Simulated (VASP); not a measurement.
# I (Pm-3m) in VASP: relaxation of cell and atoms with LDA

Aim: the relaxation of cell and atoms of I with LDA.

Everything below comes from runs of VASP 6.6.1. Logs are shortened: lines on timing, memory, paths and dates and some standing lists are left out, and cuts for length are marked.

## Step 1: The cell of the first run

It takes space group Pm-3m (No. 221, cubic). The conventional cell has a = 3.253 Å, b = 3.253 Å, c = 3.253 Å, α = 90.00°, β = 90.00°, γ = 90.00°. Within 4.3 Å of I (site symmetry m-3m) lie 6 I at 3.25 Å.

## Step 2: Relaxation of cell and atoms, LDA, target pressure -0.79 GPa, at which the enthalpy is minimised

File INCAR:

```
SYSTEM = I
PREC = Accurate
ENCUT = 500
EDIFF = 1E-7
ISMEAR = -1
SIGMA = 0.1
LREAL = .FALSE.
LASPH = .TRUE.
NELM = 120
ALGO = Normal
ISIF = 3
LWAVE = .FALSE.
LCHARG = .FALSE.
GGA = CA
IBRION = 2
NSW = 60
EDIFFG = -0.005
PSTRESS = -7.9
GGA_COMPAT = .FALSE.
NELMIN = 4
```

File KPOINTS:

```
regular mesh
0
G
  12 12 12
  0 0 0
```

File POSCAR:

```
I
1.0
    3.2526105105      0.0000000000      0.0000000000
    0.0000000000      3.2526105105      0.0000000000
    0.0000000000      0.0000000000      3.2526105105
I
1
Direct
    0.0000000000      0.0000000000      0.0000000000
```

Potentials or basis: VASP PAW LDA potentials, release 64 (I).

Command:

```sh
cat potpaw_LDA.64/I/POTCAR > POTCAR
mpirun -np 1 vasp_std > vasp.out
```

OUTCAR:

```text
SYSTEM = I
   PREC = Accurate
   ENCUT = 500
   EDIFF = 1E-7
   ISMEAR = -1
   LREAL = .FALSE.
   LASPH = .TRUE.
   NELM = 120
   ISIF = 3
   GGA = CA
   IBRION = 2
   NSW = 60
   EDIFFG = -0.005
   PSTRESS = -7.9
   NELMIN = 4

 ion  position               nearest neighbor table
   1  0.000  0.000  0.000-

  LATTYP: Found a simple cubic cell.
 ALAT       =     3.2526105105

  Lattice vectors:

 A1 = (   3.2526105105,   0.0000000000,   0.0000000000)
 A2 = (   0.0000000000,   3.2526105105,   0.0000000000)
 A3 = (   0.0000000000,   0.0000000000,   3.2526105105)

Analysis of symmetry for initial positions (statically):
=====================================================================
 Subroutine PRICEL returns:
 Original cell was already a primitive cell.

 Routine SETGRP: Setting up the symmetry group for a
 simple cubic supercell.

 Subroutine GETGRP returns: Found 48 space group operations
 (whereof 48 operations were pure point group operations)
 out of a pool of 48 trial point group operations.

The static configuration has the point symmetry O_h .

Analysis of symmetry for dynamics (positions and initial velocities):
=====================================================================
 Subroutine PRICEL returns:
 Original cell was already a primitive cell.

 Routine SETGRP: Setting up the symmetry group for a
 simple cubic supercell.

 Subroutine GETGRP returns: Found 48 space group operations
 (whereof 48 operations were pure point group operations)
 out of a pool of 48 trial point group operations.

The dynamic configuration has the point symmetry O_h .

 Subroutine INISYM returns: Found 48 space group operations
 (whereof 48 operations are pure point group operations),
 and found     1 'primitive' translations

----------------------------------------------------------------------------------------

                                     Primitive cell

  volume of cell :      34.4109

  direct lattice vectors                    reciprocal lattice vectors
     3.252610510  0.000000000  0.000000000     0.307445357  0.000000000  0.000000000
     0.000000000  3.252610510  0.000000000     0.000000000  0.307445357  0.000000000
     0.000000000  0.000000000  3.252610510     0.000000000  0.000000000  0.307445357

  length of vectors
     3.252610510  3.252610510  3.252610510     0.307445357  0.307445357  0.307445357

  position of ions in fractional coordinates (direct lattice)
     0.000000000  0.000000000  0.000000000

  ion indices of the primitive-cell ions
   primitive index   ion index
                 1           1

----------------------------------------------------------------------------------------

 KPOINTS: regular mesh

Automatic generation of k-mesh.
 Grid dimensions read from file:
 generate k-points for:   12   12   12

 Generating k-lattice:

  Cartesian coordinates                     Fractional coordinates (reciprocal lattice)
     0.025620446  0.000000000  0.000000000     0.083333333  0.000000000  0.000000000
     0.000000000  0.025620446  0.000000000     0.000000000  0.083333333  0.000000000
     0.000000000  0.000000000  0.025620446     0.000000000  0.000000000  0.083333333

  Length of vectors
     0.025620446  0.025620446  0.025620446

  Shift w.r.t. Gamma in fractional coordinates (k-lattice)
     0.000000000  0.000000000  0.000000000

 Subroutine IBZKPT returns following result:
 ===========================================

 Found     84 irreducible k-points:

 Following reciprocal coordinates:
            Coordinates               Weight
  0.000000  0.000000  0.000000      1.000000
  0.083333  0.000000  0.000000      6.000000
  0.166667  0.000000  0.000000      6.000000
  0.250000  0.000000  0.000000      6.000000
  0.333333  0.000000  0.000000      6.000000
  0.416667  0.000000  0.000000      6.000000
[... 16 lines left out ...]
  0.333333  0.333333  0.000000     12.000000
  0.416667  0.333333  0.000000     24.000000
 [... further k-points ...]
   k-points           NKPTS =     84   k-points in BZ     NKDIM =     84   number of bands    NBANDS=      7
   number of dos      NEDOS =    301   number of ions     NIONS =      1
   total plane-waves  NPLWV =  13824
   dimension x,y,z NGX =    24 NGY =   24 NGZ =   24
   dimension x,y,z NGXF=    48 NGYF=   48 NGZF=   48
   ions per type =               1
   NGX,Y,Z   is equivalent  to a cutoff of  12.27, 12.27, 12.27 a.u.
   NGXF,Y,Z  is equivalent  to a cutoff of  24.53, 24.53, 24.53 a.u.
 SYSTEM =  I
   PREC   = accura    normal or accurate (medium, high low for compatibility)
   ISTART =      0    job   : 0-new  1-cont  2-samecut
   ICHARG =      2    charge: 1-file 2-atom 10-const
   ISPIN  =      1    spin polarized calculation?
   LNONCOLLINEAR =      F non collinear calculations
   LSORBIT =      F    spin-orbit coupling
   LASPH  =      T    aspherical Exc in radial PAW
   ENCUT  =  500.0 eV  36.75 Ry    6.06 a.u.   5.93  5.93  5.93*2*pi/ulx,y,z
   NELM   =    120;   NELMIN=  4; NELMDL= -5     # of ELM steps
   EDIFF  = 0.1E-06   stopping-criterion for ELM
   LREAL  =      F    real-space projection
   EDIFFG = -.5E-02   stopping-criterion for IOM
   NSW    =     60    number of steps for IOM
   IBRION =      2    ionic relax: 0-MD 1-quasi-New 2-CG
   NFREE  =      1    steps in history (QN), initial steepest desc. (CG)
   ISIF   =      3    stress and relaxation
   ISYM   =      2    0-nonsym 1-usesym 2-fastsym
   POTIM  = 0.5000    time-step for ionic-motion
   TEBEG  =    0.0;   TEEND  =   0.0 temperature during run
   PSTRESS=   -7.9 pullay stress
   NELECT =       7.0000    total number of electrons
   NUPDOWN=      -1.0000    fix difference up-down
   EMIN   =  10.00;   EMAX   =-10.00  energy-range for DOS
   EFERMI =   0.00;   METHOD = LEGACY
   ISMEAR =    -1;   SIGMA  =   0.10  broadening in eV -4-tet -1-fermi 0-gaus
   EFERMI_NEDOS =   21; number of points for ismear=-14 and -15
   IALGO  =     38    algorithm
   IMIX   =      4    mixing-type and parameters
     AMIX     =   0.40;   BMIX     =  1.00
     AMIX_MAG =   1.60;   BMIX_MAG =  1.00
  volume/ion in A,a.u.               =      34.41       232.22
  Fermi-wavevector in a.u.,A,eV,Ry     =   0.962813  1.819453 12.612731  0.927010
  Thomas-Fermi vector in A             =   2.092305
   LORBIT       =      0    0 simple, 1 ext, 2 COOP (PROOUT), +10 PAW based schemes
   GGA     = CA    functional components
   LHFCALC =     F    Hartree Fock is set to
   AEXX    =    0.0000 exact exchange contribution
   IVDW    =     0    specifies the selected vdW correction
   LEPSILON=     F    determine dielectric tensor
   LRPA    =     F    only Hartree local field effects (RPA)
 conjugate gradient relaxation of ions
 non-spin polarized calculation
  energy-cutoff  :      500.00
  volume of cell :       34.41
 maximum number of plane-waves:       912
 NGX is ok and might be reduce to    24

--------------------------------------- Ionic step        1  -------------------------------------------

 number of electron       7.0000001 magnetization

 Free energy of the ion-electron system (eV)
  ---------------------------------------------------
  ext. energy  EPLUGINS =         0.00000000
  ---------------------------------------------------
  free energy    TOTEN  =        -1.74054403 eV

  energy without entropy =       -1.70855970  energy(sigma->0) =       -1.72455187

 E-fermi :   5.4726     XC(G=0):  -9.2989

 val. band max:        5.4422025360   @ k =   0.1667   0.0000   0.0000
 cond. band min:       5.4765560700   @ k =   0.2500   0.2500   0.0833
 fundamental gap:      0.0343535339
 Fermi energy:         5.4725730576

 k-point     1 :       0.0000    0.0000    0.0000
  band No.  band energies     occupation
      1      -9.3307      2.00000
      2       5.2308      1.83638
      3       5.2308      1.83638
      4       5.2308      1.83638
      5      10.8556      0.00000
      6      11.4669      0.00000
      7      11.4669      0.00000

 k-point     2 :       0.0833    0.0000    0.0000
  band No.  band energies     occupation
      1      -9.2658      2.00000
      2       4.5481      1.99981
      3       5.2860      1.73204
      4       5.2860      1.73204
      5      11.0750      0.00000
      6      11.5383      0.00000
      7      12.1888      0.00000

 k-point     3 :       0.1667    0.0000    0.0000
  band No.  band energies     occupation
      1      -9.0793      2.00000
      2       3.1558      2.00000
      3       5.4422      1.15070
      4       5.4422      1.15070
      5      11.3816      0.00000
      6      11.7475      0.00000
      7      14.0156      0.00000
[... 260 lines left out ...]
 VOLUME and BASIS-vectors are now :
 -----------------------------------------------------------------------------
  energy-cutoff  :      500.00
  volume of cell :       39.33
      direct lattice vectors                 reciprocal lattice vectors
     3.400731850 -0.000000000  0.000000000     0.294054352  0.000000000  0.000000000
    -0.000000000  3.400731850  0.000000000     0.000000000  0.294054352 -0.000000000
    -0.000000000  0.000000000  3.400731850    -0.000000000 -0.000000000  0.294054352

 POSITION                                       TOTAL-FORCE (eV/Angst)
 -----------------------------------------------------------------------------------
      0.00000      0.00000      0.00000         0.000000     -0.000000      0.000000
 -----------------------------------------------------------------------------------
    total drift:                               -0.000000      0.000000      0.000000

  FREE ENERGIE OF THE ION-ELECTRON SYSTEM (eV)
  ---------------------------------------------------
  free  energy   TOTEN  =        -1.7643348224 eV

  energy  without entropy=       -1.7250119253  energy(sigma->0) =       -1.74467337

  enthalpy is  TOTEN    =        -1.9582597667 eV   P V=       -0.1939249443

--------------------------------------- Ionic step        3  -------------------------------------------

 number of electron       7.0000003 magnetization

 Free energy of the ion-electron system (eV)
  ---------------------------------------------------
  ext. energy  EPLUGINS =         0.00000000
  ---------------------------------------------------
  free energy    TOTEN  =        -1.77021052 eV

  energy without entropy =       -1.73224594  energy(sigma->0) =       -1.75122823

 E-fermi :   3.9811     XC(G=0):  -8.8315

 val. band max:        3.9701045192   @ k =   0.1667   0.0000   0.0000
 cond. band min:       3.9928085917   @ k =   0.2500   0.2500   0.0833
 fundamental gap:      0.0227040725
 Fermi energy:         3.9810513673

 k-point     1 :       0.0000    0.0000    0.0000
  band No.  band energies     occupation
      1     -10.0002      2.00000
      2       3.7978      1.72414
      3       3.7978      1.72414
      4       3.7978      1.72414
      5       9.1898      0.00000
      6      10.3219      0.00000
      7      10.3219      0.00000

 k-point     2 :       0.0833    0.0000    0.0000
  band No.  band energies     occupation
      1      -9.9469      2.00000
      2       3.2348      1.99885
      3       3.8429      1.59845
      4       3.8429      1.59845
      5       9.4393      0.00000
      6      10.3875      0.00000
      7      10.8801      0.00000

 k-point     3 :       0.1667    0.0000    0.0000
  band No.  band energies     occupation
      1      -9.7947      2.00000
      2       2.0492      2.00000
      3       3.9701      1.05468
      4       3.9701      1.05468
      5       9.8043      0.00000
      6      10.5795      0.00000
      7      12.3970      0.00000
[... 223 lines left out ...]
 VOLUME and BASIS-vectors are now :
 -----------------------------------------------------------------------------
  energy-cutoff  :      500.00
  volume of cell :       38.46
      direct lattice vectors                 reciprocal lattice vectors
     3.375508685 -0.000000000  0.000000000     0.296251645  0.000000000  0.000000000
    -0.000000000  3.375508685  0.000000000     0.000000000  0.296251645 -0.000000000
    -0.000000000  0.000000000  3.375508685    -0.000000000 -0.000000000  0.296251645

 POSITION                                       TOTAL-FORCE (eV/Angst)
 -----------------------------------------------------------------------------------
      0.00000      0.00000      0.00000         0.000000     -0.000000      0.000000
 -----------------------------------------------------------------------------------
    total drift:                               -0.000000      0.000000      0.000000

  FREE ENERGIE OF THE ION-ELECTRON SYSTEM (eV)
  ---------------------------------------------------
  free  energy   TOTEN  =        -1.7702105232 eV

  energy  without entropy=       -1.7322459411  energy(sigma->0) =       -1.75122823

  enthalpy is  TOTEN    =        -1.9598523796 eV   P V=       -0.1896418564

 reached required accuracy - stopping structural energy minimisation
```

It took 25 s on 1 thread of Intel Xeon 8481C, shared host; peak memory 0.14 GiB.

Results:

* Free energy: -1.7702 eV
* Relaxed volume: 38.46 Å³/atom
* Relaxed cell: a = 3.376 Å, b = 3.376 Å, c = 3.376 Å, α = 90.00°, β = 90.00°, γ = 90.00°
* Space group after relaxing (to 0.1 Å): Pm-3m (No. 221)
* Energy change on relaxing (the run minimises the enthalpy): -29.7 meV/atom
* Ionic steps: 3
* Pressure after relaxing: -0.8 GPa
* Band gap on the k mesh: zero (an odd number of electrons rules out a gap without spin polarisation)

Step by step:
```csv
step,energy change (eV),largest force (eV/Å),pressure (GPa),volume (Å³)
1,0.0000,0.0000,3.61,34.41
2,-0.0238,0.0000,-1.38,39.33
3,-0.0297,0.0000,-0.78,38.46
```

Final structure:
```xyz
1
Lattice="3.3755 0.0000 0.0000 0.0000 3.3755 0.0000 0.0000 0.0000 3.3755" Properties=species:S:1:pos:R:3 pbc="T T T"
I     0.0000    0.0000    0.0000
```

Caveat: the cell is relaxed towards a set pressure, so the run minimises the enthalpy, not the energy; spin-orbit coupling is left out, which moves the levels of the heavy elements; an odd number of electrons without spin polarisation forces a metal; a magnetic or distorted state may lie lower.

The gap in the log of VASP goes by the Fermi energy; the results here count the filled bands.